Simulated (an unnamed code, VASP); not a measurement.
**Two plane-wave programs on MoS2**

```
Mo S
1.0
     1.56712    0.96811    5.95499
    -1.56712    0.96811    5.95499
     0.00000   -1.93622    5.95499
Mo S
1 2
Direct
  0.00000 0.00000 0.00000
  0.75637 0.75637 0.75637
  0.24363 0.24363 0.24363
```

Change from the starting cell: mode 7 frozen in at +0.000 Å, normal strain along y +0.0700.

Alike in both runs: task single point; functional PBE; dispersion D3(BJ); k mesh 15 × 15 × 15; occupations gaussian, width 0.15 eV; no spin polarisation.

|  | VASP | unnamed code |
| --- | --- | --- |
| version | VASP 6.6.1 | unnamed code |
| potentials or method | VASP PAW PBE potentials, release 64 (Mo_sv, S) | scalar-relativistic, plane waves, PAW |
| plane-wave cutoff (eV) | 520 | 420 |
| valence electrons in the cell | 26 | 26 |

|  | VASP | unnamed code | unnamed code less VASP |
| --- | --- | --- | --- |
| gap on the k mesh at the Fermi level (eV) | none | none | - |
| pressure (GPa) | -8.0 | -7.9 | +0.09 |
| traceless stress, the component that is largest in VASP (GPa) | -6.48 | -6.47 | +0.006 |
| rms of the force components (eV/Å) | 0.371 | 0.367 | -0.0034 |

Atom by atom the forces differ by 0.004 eV/Å (rms over components). A gap of «none» marks a metal or a gap that the smearing closes.

How long it took:

- unnamed code: 41 s of wall time on 2 threads of an Arm Neoverse N1, started by `dft run input.yaml --threads 2 --pin off --max-ram 4096MiB --backend cpu --events-out ev --progress --plain --runs-dir out`.

Each time is that of a single run on a shared host, so it is rough. A time includes anything else that the run computed. The unnamed code was a development build.
